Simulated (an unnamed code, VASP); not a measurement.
## Hf2S in VASP and in the unnamed code

File INCAR:

```
  PREC = Accurate
  ENCUT = 520
  EDIFF = 1E-6
  ISMEAR = -1
  SIGMA = 0.05
  LREAL = False
  LASPH = True
  NELM = 100
  ALGO = Normal
  ISIF = 2
  LWAVE = False
  LCHARG = False
  GGA = PS
  NBANDS = 35
```

File KPOINTS:

```
regular mesh
0
Gamma
  9 9 3
```

The input POSCAR:

```
Hf2S
1.0
    3.3742737662      0.0000000000      0.0000000000
   -1.6871368831      2.9222068008      0.0000000000
    0.0000000000      0.0000000000     11.7174070300
Hf S
4 2
Direct
    0.3333333333      0.6666666667      0.1001883600
    0.6666666667      0.3333333333      0.6001883600
    0.3333333333      0.6666666667      0.3998116400
    0.6666666667      0.3333333333      0.8998116400
    0.0000000000      0.0000000000      0.2500000000
    0.0000000000      0.0000000000      0.7500000000
```

input.yaml

```yaml
crystal:
  lattice:
    - [3.3742737662, 0.0, 0.0]
    - [-1.6871368831, 2.9222068008, 0.0]
    - [0.0, 0.0, 11.71740703]
  atoms:
    - { symbol: Hf, position: [0.3333333333, 0.6666666667, 0.10018836] }
    - { symbol: Hf, position: [0.6666666667, 0.3333333333, 0.60018836] }
    - { symbol: Hf, position: [0.3333333333, 0.6666666667, 0.39981164] }
    - { symbol: Hf, position: [0.6666666667, 0.3333333333, 0.89981164] }
    - { symbol: S, position: [0.0, 0.0, 0.25] }
    - { symbol: S, position: [0.0, 0.0, 0.75] }
hamiltonian:
  xc: pbesol
  pseudopotentials: { kind: paw }
kpoints:
  mp_grid: { grid: [9, 9, 3] }
scf:
  occupations: { method: fermi_dirac, width: 0.05 }
output:
  forces: true
  stress: true
  eigenvalues: true
```

Alike in both runs: task single point; functional PBEsol; k mesh 9 × 9 × 3; occupations fermi-dirac, width 0.05 eV; no spin polarisation.

|  | VASP | unnamed code |
| --- | --- | --- |
| version | VASP 6.6.1 | unnamed code |
| potentials or method | VASP PAW PBE potentials, release 64 (Hf_pv, S) | unnamed-code PAW |
| plane-wave cutoff (eV) | 520 | 420 |
| valence electrons in the cell | 52 | 116 |

VASP gave:

| Property | Result |
| --- | --- |
| gap on the k mesh at the Fermi level (eV) | none |
| pressure (GPa) | -3.3 |
| traceless stress, the component that is largest in VASP (GPa) | 0.61 |
| rms of the force components (eV/Å) | 0.075 |

Q: What did the unnamed code give for the same quantities?

A: gap on the k mesh at the Fermi level (eV): none; pressure (GPa): -2.8; traceless stress, the component that is largest in VASP (GPa): 0.62; rms of the force components (eV/Å): 0.072.

VASP's potentials were made for PBE, not for PBEsol. Atom by atom the forces differ by 0.003 eV/Å (rms over components). A gap of «none» marks a metal or a gap that the smearing closes. With one functional, cell and mesh, what is left measures potentials, basis and numerics. VASP's potentials hold 52 valence electrons a cell and the unnamed code's 116, so a difference there can come from the potentials and not from the codes.

Neither program's run includes spin-orbit coupling.

Cost of the runs:

|  | VASP | unnamed code |
| --- | --- | --- |
| wall time | not given | 6.5 s |
| run on | 1 core | 1 thread |
| processor | Intel Xeon 6975P-C (Granite Rapids) | Intel Xeon at 2.3 GHz |
| launch command | `mpirun -np 1 vasp_std > vasp.out` | `dft run input.yaml --threads 1 --pin off --max-ram 3584MiB --backend cpu --events-out ev --progress --plain --runs-dir out` |

Each run was timed once on a host shared with other jobs, which can slow it. A time includes anything else that the run computed. The unnamed code was a development build. These times show the scale of the cost.
